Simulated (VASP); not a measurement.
# CdS (Fm-3m) in VASP: single point with r2SCANh

Aim: the single point of CdS with r2SCANh.

Program: VASP 6.6.1. These are calculated values, not measurements. Logs are shortened: lines on timing, memory, paths and dates and some standing lists are left out, and cuts for length are marked.

### Step 1. The cell of the first run

The structure is cubic, space group Fm-3m (No. 225). The conventional cell has a = 5.506 Å, b = 5.506 Å, c = 5.506 Å, α = 90.00°, β = 90.00°, γ = 90.00°. Within 3.6 Å of Cd (site symmetry m-3m) lie 6 S at 2.75 Å. S (site symmetry m-3m) has 6 Cd at 2.75 Å within 3.6 Å.

### Step 2. Single point, r2SCANh

Input file POSCAR:

```
CdS
1.0
    0.0000000000      2.7532440000      2.7532440000
    2.7532440000      0.0000000000      2.7532440000
    2.7532440000      2.7532440000      0.0000000000
Cd S
1 1
Direct
    0.0000000000      0.0000000000      0.0000000000
    0.5000000000      0.5000000000      0.5000000000
```

Input file INCAR.step1:

```
PREC     = Accurate       # precision mode
ENCUT    = 520            # plane-wave cutoff, eV
EDIFF    = 1E-5           # SCF threshold, eV
ISMEAR   = 0              # smearing method
SIGMA    = 0.01           # smearing width, eV
LREAL    = F              # projectors in reciprocal space
LASPH    = T              # aspherical terms in the spheres
NELM     = 120            # most SCF steps
ALGO     = Normal         # electronic algorithm
ISIF     = 2              # what is computed and relaxed
LWAVE    = T              # write WAVECAR
LCHARG   = F              # write CHGCAR
NBANDS   = 20             # bands
GGA      = PE             # functional
GGA_COMPAT= F
```

Input file INCAR.step2:

```
PREC     = Accurate       # precision mode
ENCUT    = 520            # plane-wave cutoff, eV
EDIFF    = 1E-6           # SCF threshold, eV
ISMEAR   = 0              # smearing method
SIGMA    = 0.01           # smearing width, eV
LREAL    = F              # projectors in reciprocal space
LASPH    = T              # aspherical terms in the spheres
NELM     = 120            # most SCF steps
ALGO     = Normal         # electronic algorithm
ISIF     = 2              # what is computed and relaxed
LWAVE    = F              # write WAVECAR
LCHARG   = F              # write CHGCAR
METAGGA  = R2SCAN         # meta-GGA
LHFCALC  = T              # exact exchange
AEXX     = 0.1            # exact-exchange fraction
LMIXTAU  = T            
PRECFOCK = Normal       
NBANDS   = 20             # bands
ISTART   = 1            
GGA_COMPAT= F
```

Input file KPOINTS:

```
Automatic mesh
0
Gamma
  5 5 5
```

Potentials or basis: VASP PAW PBE potentials, release 64 (Cd_sv_GW, S).

Started as:

```
$ cat potpaw_PBE.64/Cd_sv_GW/POTCAR potpaw_PBE.64/S/POTCAR > POTCAR
$ cp INCAR.step1 INCAR
$ mpirun -np 1 vasp_std > vasp.out
$ cp INCAR.step2 INCAR
$ mpirun -np 1 vasp_std > vasp.out
```

OUTCAR:

```text
PREC = Accurate
   ENCUT = 520
   EDIFF = 1E-6
   ISMEAR = 0
   LREAL = F
   LASPH = T
   NELM = 120
   ISIF = 2
   METAGGA = R2SCAN
   LHFCALC = T
   AEXX = 0.1
   PRECFOCK = Normal
   ISTART = 1

 ion  position               nearest neighbor table
   1  0.000  0.000  0.000-
   2  0.500  0.500  0.500-

  LATTYP: Found a face centered cubic cell.
 ALAT       =     5.5064880000

  Lattice vectors:

 A1 = (   0.0000000000,   2.7532440000,   2.7532440000)
 A2 = (   2.7532440000,   0.0000000000,   2.7532440000)
 A3 = (   2.7532440000,   2.7532440000,   0.0000000000)

Analysis of symmetry for initial positions (statically):
=====================================================================
 Subroutine PRICEL returns:
 Original cell was already a primitive cell.

 Routine SETGRP: Setting up the symmetry group for a
 face centered cubic supercell.

 Subroutine GETGRP returns: Found 48 space group operations
 (whereof 48 operations were pure point group operations)
 out of a pool of 48 trial point group operations.

The static configuration has the point symmetry O_h .

Analysis of symmetry for dynamics (positions and initial velocities):
=====================================================================
 Subroutine PRICEL returns:
 Original cell was already a primitive cell.

 Routine SETGRP: Setting up the symmetry group for a
 face centered cubic supercell.

 Subroutine GETGRP returns: Found 48 space group operations
 (whereof 48 operations were pure point group operations)
 out of a pool of 48 trial point group operations.

The dynamic configuration has the point symmetry O_h .

 Subroutine INISYM returns: Found 48 space group operations
 (whereof 48 operations are pure point group operations),
 and found     1 'primitive' translations

----------------------------------------------------------------------------------------

                                     Primitive cell

  volume of cell :      41.7411

  direct lattice vectors                    reciprocal lattice vectors
     0.000000000  2.753244000  2.753244000    -0.181603955  0.181603955  0.181603955
     2.753244000  0.000000000  2.753244000     0.181603955 -0.181603955  0.181603955
     2.753244000  2.753244000  0.000000000     0.181603955  0.181603955 -0.181603955

  length of vectors
     3.893675005  3.893675005  3.893675005     0.314547277  0.314547277  0.314547277

  position of ions in fractional coordinates (direct lattice)
     0.000000000  0.000000000  0.000000000
     0.500000000  0.500000000  0.500000000

  ion indices of the primitive-cell ions
   primitive index   ion index
                 1           1
                 2           2

----------------------------------------------------------------------------------------

 KPOINTS: Automatic mesh

Automatic generation of k-mesh.
 Grid dimensions read from file:
 generate k-points for:    5    5    5

 Generating k-lattice:

  Cartesian coordinates                     Fractional coordinates (reciprocal lattice)
    -0.036320791  0.036320791  0.036320791     0.200000000  0.000000000  0.000000000
     0.036320791 -0.036320791  0.036320791     0.000000000  0.200000000  0.000000000
     0.036320791  0.036320791 -0.036320791     0.000000000  0.000000000  0.200000000

  Length of vectors
     0.062909455  0.062909455  0.062909455

  Shift w.r.t. Gamma in fractional coordinates (k-lattice)
     0.000000000  0.000000000  0.000000000

 Subroutine IBZKPT returns following result:
 ===========================================

 Found     10 irreducible k-points:

 Following reciprocal coordinates:
            Coordinates               Weight
  0.000000  0.000000  0.000000      1.000000
  0.200000  0.000000  0.000000      8.000000
  0.400000  0.000000  0.000000      8.000000
  0.200000  0.200000  0.000000      6.000000
  0.400000  0.200000  0.000000     24.000000
 -0.400000  0.200000  0.000000     24.000000
 -0.200000  0.200000  0.000000     12.000000
  0.400000  0.400000  0.000000      6.000000
 -0.400000  0.400000  0.000000     12.000000
 -0.400000  0.400000  0.200000     24.000000
   k-points           NKPTS =     10   k-points in BZ     NKDIM =    125   number of bands    NBANDS=     20
   number of dos      NEDOS =    301   number of ions     NIONS =      2
   total plane-waves  NPLWV =  27000
   dimension x,y,z NGX =    30 NGY =   30 NGZ =   30
   dimension x,y,z NGXF=    60 NGYF=   60 NGZF=   60
   ions per type =               1   1
   NGX,Y,Z   is equivalent  to a cutoff of  12.81, 12.81, 12.81 a.u.
   NGXF,Y,Z  is equivalent  to a cutoff of  25.62, 25.62, 25.62 a.u.
 SYSTEM =  unknown system
   PREC   = accura    normal or accurate (medium, high low for compatibility)
   ISTART =      1    job   : 0-new  1-cont  2-samecut
   ICHARG =      0    charge: 1-file 2-atom 10-const
   ISPIN  =      1    spin polarized calculation?
   LNONCOLLINEAR =      F non collinear calculations
   LSORBIT =      F    spin-orbit coupling
   LASPH  =      T    aspherical Exc in radial PAW
   ENCUT  =  520.0 eV  38.22 Ry    6.18 a.u.   7.24  7.24  7.24*2*pi/ulx,y,z
   NELM   =    120;   NELMIN=  2; NELMDL=  0     # of ELM steps
   EDIFF  = 0.1E-05   stopping-criterion for ELM
   LREAL  =      F    real-space projection
   EDIFFG = 0.1E-04   stopping-criterion for IOM
   NSW    =      0    number of steps for IOM
   IBRION =     -1    ionic relax: 0-MD 1-quasi-New 2-CG
   NFREE  =      0    steps in history (QN), initial steepest desc. (CG)
   ISIF   =      2    stress and relaxation
   ISYM   =      3    0-nonsym 1-usesym 2-fastsym
   POTIM  = 0.5000    time-step for ionic-motion
   TEBEG  =    0.0;   TEEND  =   0.0 temperature during run
   PSTRESS=    0.0 pullay stress
   NELECT =      26.0000    total number of electrons
   NUPDOWN=      -1.0000    fix difference up-down
   EMIN   =  10.00;   EMAX   =-10.00  energy-range for DOS
   EFERMI =   0.00;   METHOD = LEGACY
   ISMEAR =     0;   SIGMA  =   0.01  broadening in eV -4-tet -1-fermi 0-gaus
   EFERMI_NEDOS =   21; number of points for ismear=-14 and -15
   IALGO  =     38    algorithm
   IMIX   =      1    mixing-type and parameters
     AMIX     =   0.40;   BMIX     =  1.00
     AMIX_MAG =   1.60;   BMIX_MAG =  1.00
  volume/ion in A,a.u.               =      20.87       140.84
  Fermi-wavevector in a.u.,A,eV,Ry     =   1.398120  2.642065 26.595862  1.954741
  Thomas-Fermi vector in A             =   2.521310
   LORBIT       =      0    0 simple, 1 ext, 2 COOP (PROOUT), +10 PAW based schemes
   METAGGA = R2SCAN    functional components
   LHFCALC =     T    Hartree Fock is set to
   PRECFOCK=normal    Normal, Fast or Accurate (Low or Medium for compatibility)
   ENCUT4O =  -1.0   cutoff for four orbital integrals eV
   NKREDX  =     1    reduce k-point grid by
   NKREDY  =     1    reduce k-point grid by
   NKREDZ  =     1    reduce k-point grid by
   AEXX    =    0.1000 exact exchange contribution
   HFSCREEN=    0.0000 screening length (either q_TF or 0.3 A-1)
   HFSCREENC=   0.0000 screening length for correlation (either q_TF or 0.3 A-1)
   ENCUTFOCK=  -1.0 apply spherical cutoff to Coloumb kernel
   IVDW    =     0    specifies the selected vdW correction
   LEPSILON=     F    determine dielectric tensor
   LRPA    =     F    only Hartree local field effects (RPA)
 non-spin polarized calculation
 Gauss-broadening in eV      SIGMA  =   0.01
  energy-cutoff  :      520.00
  volume of cell :       41.74
 maximum number of plane-waves:      1139
 NGX is ok and might be reduce to    30

 number of electron      25.9999986 magnetization

 Free energy of the ion-electron system (eV)
  ---------------------------------------------------
  ext. energy  EPLUGINS =         0.00000000
  ---------------------------------------------------
  free energy    TOTEN  =       -28.03369045 eV

  energy without entropy =      -28.03369045  energy(sigma->0) =      -28.03369045

 E-fermi :   4.1889     XC(G=0): -10.0231

 val. band max:        3.9632782060   @ k =  -0.2000   0.2000   0.0000
 cond. band min:       5.8053584664   @ k =   0.4000   0.4000   0.0000
 fundamental gap:      1.8420802603
 Fermi energy:         4.1888830929

 k-point     1 :       0.0000    0.0000    0.0000
  band No.  band energies     occupation
      1    -102.1627      2.00000
      2     -61.9111      2.00000
      3     -61.9111      2.00000
      4     -61.9111      2.00000
      5      -9.6137      2.00000
      6      -4.4092      2.00000
[... 12 lines left out ...]
     19      16.9192      0.00000
     20      16.9192      0.00000

 k-point     2 :       0.2000    0.0000    0.0000
  band No.  band energies     occupation
      1    -102.1625      2.00000
      2     -61.9111      2.00000
      3     -61.9109      2.00000
      4     -61.9109      2.00000
      5      -9.2816      2.00000
      6      -4.5125      2.00000
[... 12 lines left out ...]
     19      15.6922      0.00000
     20      16.1855      0.00000

 k-point     3 :       0.4000    0.0000    0.0000
  band No.  band energies     occupation
      1    -102.1626      2.00000
      2     -61.9123      2.00000
      3     -61.9111      2.00000
      4     -61.9111      2.00000
      5      -8.6189      2.00000
      6      -4.6730      2.00000
[... 12 lines left out ...]
     19      17.5898      0.00000
     20      17.5898      0.00000

 k-point     4 :       0.2000    0.2000    0.0000
  band No.  band energies     occupation
      1    -102.1626      2.00000
      2     -61.9114      2.00000
      3     -61.9112      2.00000
      4     -61.9112      2.00000
      5      -9.2179      2.00000
      6      -4.5518      2.00000
[... 107 lines left out ...]
 k-point     9 :      -0.4000    0.4000    0.0000
  band No.  band energies     occupation
      1    -102.1627      2.00000
      2     -61.9124      2.00000
      3     -61.9116      2.00000
      4     -61.9114      2.00000
      5      -8.6429      2.00000
      6      -4.5060      2.00000
[... 12 lines left out ...]
     19      18.6430      0.00000
     20      20.9413      0.00000

 k-point    10 :      -0.4000    0.4000    0.2000
  band No.  band energies     occupation
      1    -102.1626      2.00000
      2     -61.9121      2.00000
      3     -61.9115      2.00000
      4     -61.9113      2.00000
      5      -8.6029      2.00000
      6      -4.5421      2.00000
[... 12 lines left out ...]
     19      18.4731      0.00000
     20      20.7620      0.00000

------------------------ aborting loop because EDIFF is reached ----------------------------------------

  FORCE on cell =-STRESS in cart. coord.  units (eV):
  Direction    XX          YY          ZZ          XY          YZ          ZX
  --------------------------------------------------------------------------------------
  -------------------------------------------------------------------------------------
  Total       -1.1147009     -1.1147009     -1.1147009     -0.0000000      0.0000000      0.0000000
  in kB      -42.7863115    -42.7863115    -42.7863115     -0.0000000      0.0000000      0.0000000
  external PRESSURE =     -42.7863115 kB  Pullay stress =       0.0000000 kB

 VOLUME and BASIS-vectors are now :
 -----------------------------------------------------------------------------
  energy-cutoff  :      520.00
  volume of cell :       41.74
      direct lattice vectors                 reciprocal lattice vectors
     0.000000000  2.753244000  2.753244000    -0.181603955  0.181603955  0.181603955
     2.753244000  0.000000000  2.753244000     0.181603955 -0.181603955  0.181603955
     2.753244000  2.753244000  0.000000000     0.181603955  0.181603955 -0.181603955

 POSITION                                       TOTAL-FORCE (eV/Angst)
 -----------------------------------------------------------------------------------
      0.00000      0.00000      0.00000         0.000000      0.000000     -0.000000
      2.75324      2.75324      2.75324         0.000000     -0.000000      0.000000
 -----------------------------------------------------------------------------------
    total drift:                                0.000000      0.000000     -0.000000

  FREE ENERGIE OF THE ION-ELECTRON SYSTEM (eV)
  ---------------------------------------------------
  free  energy   TOTEN  =       -28.0336904518 eV

  energy  without entropy=      -28.0336904518  energy(sigma->0) =      -28.03369045
```

Run time: 34 min. Hardware: 1 thread of Intel Xeon Platinum 8375C at 2.90GHz (Ice Lake), shared host; peak memory 0.2 GiB.

What came out:

```yaml
Free_energy: -28.0337 eV
Pressure: -4.3 GPa
Band_gap_on_the_k_mesh: 1.84 eV (least direct gap 2.76 eV)
```

Caveat: the cell stands under tension; the PAW data sets were made with another functional, which shifts forces and pressure a little; an odd mesh through Γ misses points on the zone boundary, where band edges can lie.
